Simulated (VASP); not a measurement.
# ZnO2 (Pa-3) in VASP: further runs, part 2 of 2

VASP 6.6.1.

## Step 3: Single point, PBEsol

This run uses another cell than the first one, of 9.62 Å³/atom.

INCAR reads:

```
SYSTEM = ZnO2
PREC = Accurate
ENCUT = 520
EDIFF = 1E-6
ISMEAR = 0
SIGMA = 0.02
LREAL = .FALSE.
LASPH = .TRUE.
NELM = 60
ALGO = Normal
ISIF = 2
LWAVE = .FALSE.
LCHARG = .FALSE.
GGA = PS
NBANDS = 60
```

KPOINTS reads:

```
regular mesh
0
G
  6 6 6
  0 0 0
```

POSCAR reads:

```
ZnO2
1.0
    4.8689022334      0.0000000000      0.0000000000
    0.0000000000      4.8689022334      0.0000000000
    0.0000000000      0.0000000000      4.8689022334
Zn O
4 8
Direct
    0.5000000000      0.5000000000      0.0000000000
    0.5000000000      0.0000000000      0.5000000000
    0.0000000000      0.5000000000      0.5000000000
    0.0000000000      0.0000000000      0.0000000000
    0.0875118046      0.9124881954      0.4124881954
    0.9124881954      0.4124881954      0.0875118046
    0.4124881954      0.0875118046      0.9124881954
    0.5875118046      0.5875118046      0.5875118046
    0.9124881954      0.0875118046      0.5875118046
    0.0875118046      0.5875118046      0.9124881954
    0.5875118046      0.9124881954      0.0875118046
    0.4124881954      0.4124881954      0.4124881954
```

Potentials or basis: VASP PAW PBE potentials, release 64 (Zn, O).

Launch:

```
> cat potpaw_PBE.64/Zn/POTCAR potpaw_PBE.64/O/POTCAR > POTCAR
> mpirun -np 1 vasp_std > vasp.out
```

OUTCAR:

```text
SYSTEM = ZnO2
   PREC = Accurate
   ENCUT = 520
   EDIFF = 1E-6
   ISMEAR = 0
   LREAL = .FALSE.
   LASPH = .TRUE.
   NELM = 60
   ISIF = 2
   GGA = PS

 ion  position               nearest neighbor table
   1  0.500  0.500  0.000-   6 2.10   7 2.10   8 2.10  10 2.10  11 2.10  12 2.10
   2  0.500  0.000  0.500-   5 2.10   7 2.10   8 2.10   9 2.10  11 2.10  12 2.10
   3  0.000  0.500  0.500-   5 2.10   6 2.10   8 2.10   9 2.10  10 2.10  12 2.10
   4  0.000  0.000  0.000-   5 2.10   6 2.10   7 2.10   9 2.10  10 2.10  11 2.10
   5  0.088  0.912  0.412-   9 1.48   3 2.10   4 2.10   2 2.10
[... 1743 lines left out ...]
  energy-cutoff  :      520.00
  volume of cell :      115.42
      direct lattice vectors                 reciprocal lattice vectors
     4.868902233  0.000000000  0.000000000     0.205385106  0.000000000  0.000000000
     0.000000000  4.868902233  0.000000000     0.000000000  0.205385106  0.000000000
     0.000000000  0.000000000  4.868902233     0.000000000  0.000000000  0.205385106

 POSITION                                       TOTAL-FORCE (eV/Angst)
 -----------------------------------------------------------------------------------
      2.43445      2.43445      0.00000         0.000000      0.000000      0.000000
      2.43445      0.00000      2.43445         0.000000      0.000000      0.000000
      0.00000      2.43445      2.43445         0.000000      0.000000      0.000000
      0.00000      0.00000      0.00000         0.000000      0.000000      0.000000
      0.42609      4.44282      2.00836         0.099767     -0.099767     -0.099767
      4.44282      2.00836      0.42609        -0.099767     -0.099767      0.099767
      2.00836      0.42609      4.44282        -0.099767      0.099767     -0.099767
      2.86054      2.86054      2.86054         0.099767      0.099767      0.099767
      4.44282      0.42609      2.86054        -0.099767      0.099767      0.099767
      0.42609      2.86054      4.44282         0.099767      0.099767     -0.099767
      2.86054      4.44282      0.42609         0.099767     -0.099767      0.099767
      2.00836      2.00836      2.00836        -0.099767     -0.099767     -0.099767
 -----------------------------------------------------------------------------------
    total drift:                                0.000000      0.000000      0.000000

  FREE ENERGIE OF THE ION-ELECTRON SYSTEM (eV)
  ---------------------------------------------------
  free  energy   TOTEN  =       -57.4651347024 eV

  energy  without entropy=      -57.4651347024  energy(sigma->0) =      -57.46513470
```

stdout:

```text
POSCAR found type information on POSCAR ZnO
 POSCAR found :  2 types and      12 ions
 scaLAPACK will be used
 -----------------------------------------------------------------------------
|                                                                             |
|                                                                             |
|     You enforced a specific xc type in the INCAR file but a different       |
|     I HOPE YOU KNOW WHAT YOU ARE DOING!                                     |
|                                                                             |
 -----------------------------------------------------------------------------

 LDA part: xc-table for (Slater+PW92), standard interpolation
 POSCAR, INCAR and KPOINTS ok, starting setup
 FFT: planning ... GRIDC
 FFT: planning ... GRID_SOFT
 FFT: planning ... GRID
 WAVECAR not read
 entering main loop
```

Run time: 3.3 min. Hardware: 1 thread of Intel Xeon 8259CL, shared host; peak memory 0.28 GiB.

What came out:

```yaml
Free_energy: -57.4651 eV
Pressure: 1.1 GPa
Largest_force: 0.173 eV/Å
Band_gap_on_the_k_mesh: 2.20 eV (least direct gap 2.35 eV)
```

Forces on the atoms (eV/Å):
```
Zn   0.000  0.000  0.000
Zn   0.000  0.000  0.000
Zn   0.000  0.000  0.000
Zn   0.000  0.000  0.000
O    0.100 -0.100 -0.100
O   -0.100 -0.100  0.100
O   -0.100  0.100 -0.100
O    0.100  0.100  0.100
O   -0.100  0.100  0.100
O    0.100  0.100 -0.100
O    0.100 -0.100  0.100
O   -0.100 -0.100 -0.100
```

Caveat: the PAW data sets were made with another functional, which shifts forces and pressure a little.

## Step 4: Single point, PBEsol

This run uses another cell than the first one, of 9.62 Å³/atom.

INCAR reads:

```
  ALGO = Normal
  EDIFF = 1E-6
  ENCUT = 520
  GGA = PS
  ISIF = 2
  ISMEAR = 0
  LASPH = T
  LCHARG = T
  LELF = T
  LREAL = F
  LVHAR = T
  LWAVE = F
  NBANDS = 60
  NELM = 60
  PREC = Accurate
  SIGMA = 0.02
```

KPOINTS reads:

```
k-points
0
Gamma
  6 6 6
```

POSCAR is that of step 3.

Potentials or basis: VASP PAW PBE potentials, release 64 (Zn, O).

Launch:

```
> cat potpaw_PBE.64/Zn/POTCAR potpaw_PBE.64/O/POTCAR > POTCAR
> mpirun -np 1 vasp_std > vasp.out
```

OUTCAR:

```text
EDIFF = 1E-6
   ENCUT = 520
   GGA = PS
   ISIF = 2
   ISMEAR = 0
   LASPH = T
   LREAL = F
   NELM = 60
   PREC = Accurate

 ion  position               nearest neighbor table
   1  0.500  0.500  0.000-   6 2.10   7 2.10   8 2.10  10 2.10  11 2.10  12 2.10
   2  0.500  0.000  0.500-   5 2.10   7 2.10   8 2.10   9 2.10  11 2.10  12 2.10
   3  0.000  0.500  0.500-   5 2.10   6 2.10   8 2.10   9 2.10  10 2.10  12 2.10
   4  0.000  0.000  0.000-   5 2.10   6 2.10   7 2.10   9 2.10  10 2.10  11 2.10
   5  0.088  0.912  0.412-   9 1.48   3 2.10   4 2.10   2 2.10
[... 1742 lines left out ...]
 -----------------------------------------------------------------------------
  energy-cutoff  :      520.00
  volume of cell :      115.42
      direct lattice vectors                 reciprocal lattice vectors
     4.868902233  0.000000000  0.000000000     0.205385106  0.000000000  0.000000000
     0.000000000  4.868902233  0.000000000     0.000000000  0.205385106  0.000000000
     0.000000000  0.000000000  4.868902233     0.000000000  0.000000000  0.205385106

 POSITION                                       TOTAL-FORCE (eV/Angst)
 -----------------------------------------------------------------------------------
      2.43445      2.43445      0.00000         0.000000      0.000000      0.000000
      2.43445      0.00000      2.43445         0.000000      0.000000      0.000000
      0.00000      2.43445      2.43445         0.000000      0.000000      0.000000
      0.00000      0.00000      0.00000         0.000000      0.000000      0.000000
      0.42609      4.44282      2.00836         0.099767     -0.099767     -0.099767
      4.44282      2.00836      0.42609        -0.099767     -0.099767      0.099767
      2.00836      0.42609      4.44282        -0.099767      0.099767     -0.099767
      2.86054      2.86054      2.86054         0.099767      0.099767      0.099767
      4.44282      0.42609      2.86054        -0.099767      0.099767      0.099767
      0.42609      2.86054      4.44282         0.099767      0.099767     -0.099767
      2.86054      4.44282      0.42609         0.099767     -0.099767      0.099767
      2.00836      2.00836      2.00836        -0.099767     -0.099767     -0.099767
 -----------------------------------------------------------------------------------
    total drift:                                0.000000      0.000000      0.000000

  FREE ENERGIE OF THE ION-ELECTRON SYSTEM (eV)
  ---------------------------------------------------
  free  energy   TOTEN  =       -57.4651347024 eV

  energy  without entropy=      -57.4651347024  energy(sigma->0) =      -57.46513470
```

stdout:

```text
POSCAR found type information on POSCAR ZnO
 POSCAR found :  2 types and      12 ions
 scaLAPACK will be used
 -----------------------------------------------------------------------------
|                                                                             |
|                                                                             |
|     You enforced a specific xc type in the INCAR file but a different       |
|     I HOPE YOU KNOW WHAT YOU ARE DOING!                                     |
|                                                                             |
 -----------------------------------------------------------------------------

 LDA part: xc-table for (Slater+PW92), standard interpolation
 POSCAR, INCAR and KPOINTS ok, starting setup
 FFT: planning ... GRIDC
 FFT: planning ... GRID_SOFT
 FFT: planning ... GRID
 WAVECAR not read
 entering main loop
```

Run time: 3.4 min. Hardware: 1 thread of Intel Xeon 8259CL, shared host; peak memory 0.28 GiB.

Results:

- Free energy: -57.4651 eV
- Pressure: 1.1 GPa
- Largest force: 0.173 eV/Å
- Band gap on the k mesh: 2.20 eV (least direct gap 2.35 eV)

Forces on the atoms (eV/Å):
```
Zn   0.000  0.000  0.000
Zn   0.000  0.000  0.000
Zn   0.000  0.000  0.000
Zn   0.000  0.000  0.000
O    0.100 -0.100 -0.100
O   -0.100 -0.100  0.100
O   -0.100  0.100 -0.100
O    0.100  0.100  0.100
O   -0.100  0.100  0.100
O    0.100  0.100 -0.100
O    0.100 -0.100  0.100
O   -0.100 -0.100 -0.100
```

Levels at points of the mesh, in eV from the valence-band top:
```tsv
k point	band 45	band 46	band 47	band 48	band 49	band 50	band 51	band 52
(0.00, 0.00, 0.00)	-0.30	-0.30	0.00	0.00	2.91	3.24	3.24	3.24
(0.50, 0.00, 0.00)	-1.38	-1.38	-0.21	-0.21	2.46	2.46	3.25	3.25
(0.50, 0.50, 0.00)	-1.34	-1.34	-1.34	-1.34	2.92	2.92	2.92	2.92
(0.50, 0.50, 0.50)	-2.17	-2.17	-2.17	-2.17	3.51	3.51	3.51	3.51
```

Caveat: the PAW data sets were made with another functional, which shifts forces and pressure a little. A k mesh can miss the band edges.
